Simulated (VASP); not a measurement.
Set up this calculation in VASP 6.6.1, as the native input.

- Task: single point
- Functional: PBEsol
- Potentials or basis: VASP PAW PBE potentials, release 64 (Ge_d)
- Cutoff: 520 eV
- k mesh: 14 × 14 × 14
- Occupations: gaussian, width 0.15 eV
- Spin: no spin polarisation
- Dipole correction: no
- Further INCAR settings: ALGO = Normal; EDIFF = 1e-06; NBANDS = 21

The structure of Ge lies in POSCAR:

```
Ge
1.0
    0.0000000000      2.8378616879      2.8378616879
    2.8378616879      0.0000000000      2.8378616879
    2.8378616879      2.8378616879      0.0000000000
Ge
2
Direct
    0.5000000000      0.5000000000      0.4704002488
    0.7500000000      0.7500000000      0.7795997512
```

This cell differs from its parent crystal: atoms displaced along several vibrational modes.

The input as run:

INCAR

```
SYSTEM = Ge
PREC = Accurate
ENCUT = 520
EDIFF = 1E-6
ISMEAR = 0
SIGMA = 0.15
LREAL = .FALSE.
LASPH = .TRUE.
NELM = 100
ALGO = Normal
ISIF = 2
LWAVE = .FALSE.
LCHARG = .FALSE.
GGA = PS
NBANDS = 21
```

KPOINTS

```
regular mesh
0
G
  14 14 14
  0 0 0
```

Potentials or basis: VASP PAW PBE potentials, release 64 (Ge_d).

Command:

```bash
$ cat potpaw_PBE.64/Ge_d/POTCAR > POTCAR
$ mpirun -np 1 vasp_std > vasp.out
```

It gave:

```yaml
Pressure: 1.4 GPa
Largest_force: 2.670 eV/Å
Band_gap_on_the_k_mesh: zero (bands 14 and 15 overlap by 1.20 eV)
```

Caveat: the cell differs from its parent crystal (atoms displaced along several vibrational modes); the PAW data sets were made with another functional, which shifts forces and pressure a little.

Run time: 3.5 min on 1 thread of Intel(R) Xeon(R) 6975P-C (Granite Rapids), with other jobs on the host, peak memory 0.61 GiB.
